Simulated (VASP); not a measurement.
# Al in VASP: single point with PBE

Aim: the single point of Al with PBE.

Everything below comes from runs of VASP 6.6.1. Logs are shortened: lines on timing, memory, paths and dates and some standing lists are left out, and cuts for length are marked.

## (1) The cell of the first run

The cell holds a sublattice, 1 atom: a = 8.286 Å, b = 8.286 Å, c = 8.286 Å, α = 60.00°, β = 60.00°, γ = 60.00°.

## (2) Single point, PBE

INCAR reads:

```
ALGO = Normal
EDIFF = 1E-6
ENCUT = 400
GGA = PE
GGA_COMPAT = False
ISIF = 2
ISMEAR = 0
LASPH = True
LCHARG = True
LELF = True
LREAL = False
LVHAR = True
LWAVE = False
NBANDS = 8
NELM = 120
PREC = Accurate
SIGMA = 0.1
```

KPOINTS reads:

```
k-points
0
Gamma
  4 4 4
```

POSCAR reads:

```
Al
1.0
    0.0000000000      5.8591090000      5.8591090000
    5.8591090000      0.0000000000      5.8591090000
    5.8591090000      5.8591090000      0.0000000000
Al
1
Direct
    0.0000000000      0.0000000000      0.0000000000
```

Potentials or basis: VASP PAW PBE potentials, release 64 (Al).

Command:

```bash
$ cat potpaw_PBE.64/Al/POTCAR > POTCAR
$ mpirun -np 1 vasp_std > vasp.out
```

OUTCAR:

```text
EDIFF = 1E-6
   ENCUT = 400
   GGA = PE
   ISIF = 2
   ISMEAR = 0
   LASPH = True
   LREAL = False
   NELM = 120
   PREC = Accurate

 ion  position               nearest neighbor table
   1  0.000  0.000  0.000-

  LATTYP: Found a face centered cubic cell.
 ALAT       =    11.7182180000

  Lattice vectors:

 A1 = (   0.0000000000,   5.8591090000,   5.8591090000)
 A2 = (   5.8591090000,   0.0000000000,   5.8591090000)
 A3 = (   5.8591090000,   5.8591090000,   0.0000000000)

Analysis of symmetry for initial positions (statically):
=====================================================================
 Subroutine PRICEL returns:
 Original cell was already a primitive cell.

 Routine SETGRP: Setting up the symmetry group for a
 face centered cubic supercell.

 Subroutine GETGRP returns: Found 48 space group operations
 (whereof 48 operations were pure point group operations)
 out of a pool of 48 trial point group operations.

The static configuration has the point symmetry O_h .

Analysis of symmetry for dynamics (positions and initial velocities):
=====================================================================
 Subroutine PRICEL returns:
 Original cell was already a primitive cell.

 Routine SETGRP: Setting up the symmetry group for a
 face centered cubic supercell.

 Subroutine GETGRP returns: Found 48 space group operations
 (whereof 48 operations were pure point group operations)
 out of a pool of 48 trial point group operations.

The dynamic configuration has the point symmetry O_h .

 Subroutine INISYM returns: Found 48 space group operations
 (whereof 48 operations are pure point group operations),
 and found     1 'primitive' translations

----------------------------------------------------------------------------------------

                                     Primitive cell

  volume of cell :     402.2766

  direct lattice vectors                    reciprocal lattice vectors
     0.000000000  5.859109000  5.859109000    -0.085337207  0.085337207  0.085337207
     5.859109000  0.000000000  5.859109000     0.085337207 -0.085337207  0.085337207
     5.859109000  5.859109000  0.000000000     0.085337207  0.085337207 -0.085337207

  length of vectors
     8.286031411  8.286031411  8.286031411     0.147808379  0.147808379  0.147808379

  position of ions in fractional coordinates (direct lattice)
     0.000000000  0.000000000  0.000000000

  ion indices of the primitive-cell ions
   primitive index   ion index
                 1           1

----------------------------------------------------------------------------------------

 KPOINTS: k-points

Automatic generation of k-mesh.
 Grid dimensions read from file:
 generate k-points for:    4    4    4

 Generating k-lattice:

  Cartesian coordinates                     Fractional coordinates (reciprocal lattice)
    -0.021334302  0.021334302  0.021334302     0.250000000  0.000000000  0.000000000
     0.021334302 -0.021334302  0.021334302     0.000000000  0.250000000  0.000000000
     0.021334302  0.021334302 -0.021334302     0.000000000  0.000000000  0.250000000

  Length of vectors
     0.036952095  0.036952095  0.036952095

  Shift w.r.t. Gamma in fractional coordinates (k-lattice)
     0.000000000  0.000000000  0.000000000

 Subroutine IBZKPT returns following result:
 ===========================================

 Found      8 irreducible k-points:

 Following reciprocal coordinates:
            Coordinates               Weight
  0.000000  0.000000  0.000000      1.000000
  0.250000  0.000000  0.000000      8.000000
  0.500000  0.000000  0.000000      4.000000
  0.250000  0.250000  0.000000      6.000000
  0.500000  0.250000  0.000000     24.000000
 -0.250000  0.250000  0.000000     12.000000
  0.500000  0.500000  0.000000      3.000000
 -0.250000  0.500000  0.250000      6.000000
   k-points           NKPTS =      8   k-points in BZ     NKDIM =      8   number of bands    NBANDS=      8
   number of dos      NEDOS =    301   number of ions     NIONS =      1
   total plane-waves  NPLWV = 157464
   dimension x,y,z NGX =    54 NGY =   54 NGZ =   54
   dimension x,y,z NGXF=   108 NGYF=  108 NGZF=  108
   ions per type =               1
   NGX,Y,Z   is equivalent  to a cutoff of  10.83, 10.83, 10.83 a.u.
   NGXF,Y,Z  is equivalent  to a cutoff of  21.67, 21.67, 21.67 a.u.
 SYSTEM =  unknown system
   PREC   = accura    normal or accurate (medium, high low for compatibility)
   ISTART =      0    job   : 0-new  1-cont  2-samecut
   ICHARG =      2    charge: 1-file 2-atom 10-const
   ISPIN  =      1    spin polarized calculation?
   LNONCOLLINEAR =      F non collinear calculations
   LSORBIT =      F    spin-orbit coupling
   LASPH  =      T    aspherical Exc in radial PAW
   ENCUT  =  400.0 eV  29.40 Ry    5.42 a.u.  13.51 13.51 13.51*2*pi/ulx,y,z
   NELM   =    120;   NELMIN=  2; NELMDL= -5     # of ELM steps
   EDIFF  = 0.1E-05   stopping-criterion for ELM
   LREAL  =      F    real-space projection
   EDIFFG = 0.1E-04   stopping-criterion for IOM
   NSW    =      0    number of steps for IOM
   IBRION =     -1    ionic relax: 0-MD 1-quasi-New 2-CG
   NFREE  =      0    steps in history (QN), initial steepest desc. (CG)
   ISIF   =      2    stress and relaxation
   ISYM   =      2    0-nonsym 1-usesym 2-fastsym
   POTIM  = 0.5000    time-step for ionic-motion
   TEBEG  =    0.0;   TEEND  =   0.0 temperature during run
   PSTRESS=    0.0 pullay stress
   NELECT =       3.0000    total number of electrons
   NUPDOWN=      -1.0000    fix difference up-down
   EMIN   =  10.00;   EMAX   =-10.00  energy-range for DOS
   EFERMI =   0.00;   METHOD = LEGACY
   ISMEAR =     0;   SIGMA  =   0.10  broadening in eV -4-tet -1-fermi 0-gaus
   EFERMI_NEDOS =   21; number of points for ismear=-14 and -15
   IALGO  =     38    algorithm
   IMIX   =      4    mixing-type and parameters
     AMIX     =   0.40;   BMIX     =  1.00
     AMIX_MAG =   1.60;   BMIX_MAG =  1.00
  volume/ion in A,a.u.               =     402.28      2714.70
  Fermi-wavevector in a.u.,A,eV,Ry     =   0.319846  0.604420  1.391892  0.102301
  Thomas-Fermi vector in A             =   1.205935
   LORBIT       =      0    0 simple, 1 ext, 2 COOP (PROOUT), +10 PAW based schemes
   GGA     = PE    functional components
   LHFCALC =     F    Hartree Fock is set to
   AEXX    =    0.0000 exact exchange contribution
   IVDW    =     0    specifies the selected vdW correction
   LEPSILON=     F    determine dielectric tensor
   LRPA    =     F    only Hartree local field effects (RPA)
 non-spin polarized calculation
 Gauss-broadening in eV      SIGMA  =   0.10
  energy-cutoff  :      400.00
  volume of cell :      402.28
 maximum number of plane-waves:      7391
   NGX = 27   NGY = 27   NGZ = 27

 number of electron       3.0000000 magnetization

 Free energy of the ion-electron system (eV)
  ---------------------------------------------------
  ext. energy  EPLUGINS =         0.00000000
  ---------------------------------------------------
  free energy    TOTEN  =        -0.14469136 eV

  energy without entropy =       -0.06338942  energy(sigma->0) =       -0.10404039

 E-fermi :  -2.2460     XC(G=0):  -2.1613

 val. band max:       -2.2569022779   @ k =   0.5000   0.5000   0.0000
 cond. band min:      -2.2392387517   @ k =   0.5000   0.2500   0.0000
 fundamental gap:      0.0176635263
 Fermi energy:        -2.2459679857

 k-point     1 :       0.0000    0.0000    0.0000
  band No.  band energies     occupation
      1      -7.2250      2.00000
      2      -2.0781      0.01758
      3      -2.0781      0.01758
      4      -2.0781      0.01758
      5      -0.4339      0.00000
      6       1.7057      0.00000
      7       1.7057      0.00000
      8       1.7057      0.00000

 k-point     2 :       0.2500    0.0000    0.0000
  band No.  band energies     occupation
      1      -7.2214      2.00000
      2      -2.1850      0.38875
      3      -2.0893      0.02676
      4      -2.0893      0.02676
      5      -0.1095      0.00000
      6       1.2436      0.00000
      7       1.7303      0.00000
      8       1.7303      0.00000

 k-point     3 :       0.5000    0.0000    0.0000
  band No.  band energies     occupation
      1      -7.2179      2.00000
      2      -2.2738      1.30624
      3      -2.1003      0.03946
      4      -2.1003      0.03946
      5       0.3313      0.00000
      6       0.8828      0.00000
      7       1.6068      0.00000
      8       1.6068      0.00000

 k-point     4 :       0.2500    0.2500    0.0000
  band No.  band energies     occupation
      1      -7.2203      2.00000
      2      -2.1813      0.36024
      3      -2.1109      0.05607
      4      -2.1109      0.05607
      5      -0.0027      0.00000
      6       1.2240      0.00000
      7       1.4885      0.00000
      8       1.8556      0.00000

 k-point     5 :       0.5000    0.2500    0.0000
  band No.  band energies     occupation
      1      -7.2167      2.00000
      2      -2.2392      0.92418
      3      -2.1530      0.18870
      4      -2.1218      0.07919
      5       0.5017      0.00000
      6       0.9363      0.00000
      7       1.2289      0.00000
      8       1.8280      0.00000

 k-point     6 :      -0.2500    0.2500    0.0000
  band No.  band energies     occupation
      1      -7.2179      2.00000
      2      -2.2219      0.73396
      3      -2.1574      0.21053
      4      -2.1007      0.03992
      5       0.3273      0.00000
      6       1.1260      0.00000
      7       1.1657      0.00000
      8       1.7891      0.00000

 k-point     7 :       0.5000    0.5000    0.0000
  band No.  band energies     occupation
      1      -7.2155      2.00000
      2      -2.2569      1.12289
      3      -2.1427      0.14405
      4      -2.1427      0.14404
      5       0.5230      0.00000
      6       0.9787      0.00000
      7       1.1590      0.00000
      8       2.1609      0.00000

 k-point     8 :      -0.2500    0.5000    0.2500
  band No.  band energies     occupation
      1      -7.2155      2.00000
      2      -2.2017      0.53171
      3      -2.2017      0.53171
      4      -2.1481      0.16632
      5       0.8245      0.00000
      6       1.0656      0.00000
      7       1.0656      0.00000
      8       1.2124      0.00000

------------------------ aborting loop because EDIFF is reached ----------------------------------------

  FORCE on cell =-STRESS in cart. coord.  units (eV):
  Direction    XX          YY          ZZ          XY          YZ          ZX
  --------------------------------------------------------------------------------------
  -------------------------------------------------------------------------------------
  Total       -0.1334305     -0.1334305     -0.1334305     -0.0000000      0.0000000     -0.0000000
  in kB       -0.5314236     -0.5314236     -0.5314236     -0.0000000      0.0000000     -0.0000000
  external PRESSURE =      -0.5314236 kB  Pullay stress =       0.0000000 kB

 VOLUME and BASIS-vectors are now :
 -----------------------------------------------------------------------------
  energy-cutoff  :      400.00
  volume of cell :      402.28
      direct lattice vectors                 reciprocal lattice vectors
     0.000000000  5.859109000  5.859109000    -0.085337207  0.085337207  0.085337207
     5.859109000  0.000000000  5.859109000     0.085337207 -0.085337207  0.085337207
     5.859109000  5.859109000  0.000000000     0.085337207  0.085337207 -0.085337207

 POSITION                                       TOTAL-FORCE (eV/Angst)
 -----------------------------------------------------------------------------------
      0.00000      0.00000      0.00000         0.000000      0.000000     -0.000000
 -----------------------------------------------------------------------------------
    total drift:                                0.000000      0.000000      0.000000

  FREE ENERGIE OF THE ION-ELECTRON SYSTEM (eV)
  ---------------------------------------------------
  free  energy   TOTEN  =        -0.1446913560 eV

  energy  without entropy=       -0.0633894176  energy(sigma->0) =       -0.10404039
```

It took 38 s on 1 thread of AMD EPYC 7R13, shared host; peak memory 0.33 GiB.

Results:

* Free energy: -0.1447 eV
* Pressure: -0.1 GPa

Levels at points of the mesh, in eV from the Fermi level:
```
           k point  band 1  band 2  band 3  band 4  band 5
(0.00, 0.00, 0.00)   -4.98    0.17    0.17    0.17    1.81
(0.50, 0.00, 0.00)   -4.97   -0.03    0.15    0.15    2.58
(0.50, 0.50, 0.00)   -4.97   -0.01    0.10    0.10    2.77
```
